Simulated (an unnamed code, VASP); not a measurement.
**One calculation of InH3O3, two programs**

```
In H O
1.0
     5.64931    3.26163    2.28060
    -5.64931    3.26163    2.28060
     0.00000   -6.52326    2.28060
In H O
4 12 12
Direct
  0.00000 0.00000 0.50000
  0.50000 0.00000 0.00000
  0.00000 0.50000 0.00000
  0.50000 0.50000 0.50000
  0.82596 0.27691 0.45174
  0.17404 0.72309 0.54826
  0.04289 0.35709 0.31375
  0.95711 0.64291 0.68625
  0.27691 0.45174 0.82596
  0.72309 0.54826 0.17404
  0.35709 0.31375 0.04289
  0.64291 0.68625 0.95711
  0.45174 0.82596 0.27691
  0.54826 0.17404 0.72309
  0.31375 0.04289 0.35709
  0.68625 0.95711 0.64291
  0.83149 0.15997 0.32624
  0.16851 0.84003 0.67376
  0.16695 0.48673 0.31798
  0.83305 0.51327 0.68202
  0.15997 0.32624 0.83149
  0.84003 0.67376 0.16851
  0.48673 0.31798 0.16695
  0.51327 0.68202 0.83305
  0.32624 0.83149 0.15997
  0.67376 0.16851 0.84003
  0.31798 0.16695 0.48673
  0.68202 0.83305 0.51327
```

Alike in both runs: task electric field gradients; functional r2SCAN; k mesh 5 × 5 × 5; occupations fermi-dirac, width 0.02 eV; no spin polarisation.

|  | VASP | unnamed code |
| --- | --- | --- |
| version | VASP 6.6.1 | unnamed code |
| potentials or method | VASP PAW PBE potentials, release 64 (In_d, H, O) | plane-wave PAW, scalar-relativistic |
| plane-wave cutoff (eV) | 520 | 500 |
| valence electrons in the cell | 136 | 136 |

The unnamed code gave:

* gap on the k mesh at the Fermi level (eV): 3.56
* pressure (GPa): -0.3
* traceless stress, the component that is largest in VASP (GPa): 0.03
* rms of the force components (eV/Å): 0.058
* size of Vzz on the site where it differs most (V/Å²): 89.1

Q: Estimate VASP's values.

A: gap on the k mesh at the Fermi level (eV): 3.57; pressure (GPa): 0.1; traceless stress, the component that is largest in VASP (GPa): 0.05; rms of the force components (eV/Å): 0.010; size of Vzz on the site where it differs most (V/Å²): 86.2.

VASP's potentials were made for PBE, not for r2SCAN. Atom by atom the forces differ by 0.066 eV/Å (rms over components). With one functional, cell and mesh, what is left measures potentials, basis and numerics.

How long it took:

|  | VASP | unnamed code |
| --- | --- | --- |
| wall time | not given | 126 s |
| run on | 1 core | 1 thread |
| processor | Intel Xeon Platinum 8488C (Sapphire Rapids) | Arm Neoverse V1 |
| launch command | `mpirun -np 1 vasp_std > vasp.out` | `dft run input.yaml --threads 1 --pin off --max-ram 2560MiB --backend cpu --events-out ev --progress --plain --runs-dir out` |

Each run was timed once on a host shared with other jobs, which can slow it. A time includes anything else that the run computed. The unnamed code was a development build.
